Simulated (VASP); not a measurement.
Wanted: the native input for a VASP 6.6.1 run.

```
Task                   : relaxation of cell and atoms
Functional             : PBE
Potentials or basis    : VASP PAW PBE potentials, release 64 (P)
Cutoff                 : 600 eV
k mesh                 : 4 × 4 × 4
Occupations            : gaussian, width 0.1 eV
Spin                   : no spin polarisation
Dipole correction      : no
Further INCAR settings : ALGO = Normal; EDIFF = 1e-06; IBRION = 2; EDIFFG = -0.04; NSW = 90; ISIF = 3
```

The structure of P lies in POSCAR:

```
P
1.0
    4.8604862648      0.0000000000      0.0000000000
   -0.3255969138      5.0098224157      0.0000000000
   -2.3333055842     -1.9812340965      5.0389809040
P
6
Direct
    0.8679951844      0.0862965164      0.4368110044
    0.7556047736      0.5922330737      0.8311341405
    0.4824626909      0.8184538823      0.0374141398
    0.4867670801      0.1643467920      0.5283886483
    0.1806815948      0.5317789070      0.1128139202
    0.2264886763      0.8068908287      0.5534381469
```

These files were run (other wordings do the same):

INCAR

```
SYSTEM = P
PREC     = Accurate       ! precision mode
ENCUT    = 600            ! plane-wave cutoff, eV
EDIFF    = 1E-6           ! SCF threshold, eV
ISMEAR   = 0              ! smearing method
SIGMA    = 0.1            ! smearing width, eV
LREAL    = .False.        ! projectors in reciprocal space
LASPH    = .True.         ! aspherical terms in the spheres
NELM     = 60             ! most SCF steps
ALGO     = Normal         ! electronic algorithm
ISIF     = 3              ! what is computed and relaxed
LWAVE    = .False.        ! write WAVECAR
LCHARG   = .False.        ! write CHGCAR
GGA      = PE             ! functional
IBRION   = 2              ! ionic algorithm
NSW      = 90             ! ionic steps
EDIFFG   = -0.04          ! ionic threshold
```

KPOINTS

```
Automatic mesh
0
Gamma
  4 4 4
  0 0 0
```

Potentials or basis: VASP PAW PBE potentials, release 64 (P).

Launch:

```bash
$ cat potpaw_PBE.64/P/POTCAR > POTCAR
$ mpirun -np 1 vasp_std > vasp.out
```

It gave:

```
Relaxed volume                        : 24.75 Å³/atom
Relaxed cell                          : a = 4.715 Å, b = 5.402 Å, c = 7.066 Å, α = 119.43°, β = 103.93°, γ = 93.74°
Space group after relaxing (to 0.1 Å) : P1 (No. 1)
Energy gained by relaxing             : 125.2 meV/atom
Ionic steps                           : 34
Pressure after relaxing               : 0.0 GPa
Largest force after relaxing          : 0.032 eV/Å
Band gap on the k mesh                : 0.80 eV (least direct gap 1.20 eV)
```

Caveat: the volume moved by over 15 % at a fixed basis, so the end points are rough.

Wall time 49 min on 1 thread of AMD EPYC 9755 128-Core Processor, on a shared host, peak memory 0.28 GiB.
